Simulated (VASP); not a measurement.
Al, 13 atoms in the cell. The cell holds a slab with vacuum, 13 atoms: a = 4.041 Å, b = 4.949 Å, c = 25.842 Å, α = 90.00°, β = 90.00°, γ = 114.09°. 

- Program: VASP 6.6.1
- Task: single point
- Functional: PBE
- Potentials or basis: VASP PAW PBE potentials, release 64 (Al)
- Cutoff: 520 eV
- k mesh: 1 × 8 × 1
- Occupations: gaussian, width 0.1 eV
- Spin: no spin polarisation
- Dipole correction: yes
- Further INCAR settings: ALGO = Normal; EDIFF = 1e-06; NBANDS = 32

Potentials or basis: VASP PAW PBE potentials, release 64 (Al).

Command:

```bash
$ cat potpaw_PBE.64/Al/POTCAR > POTCAR
$ mpirun -np 1 vasp_std > vasp.out
```

Hardware: 1 thread of Intel(R) Xeon(R) 6975P-C (Granite Rapids), with other jobs on the host.

Question: Estimate the wall time of this run.

Answer: It took 98 s on 1 thread of Intel(R) Xeon(R) 6975P-C (Granite Rapids) (shared host), peak memory 0.51 GiB. Counts: scf iterations 23, k points 5.
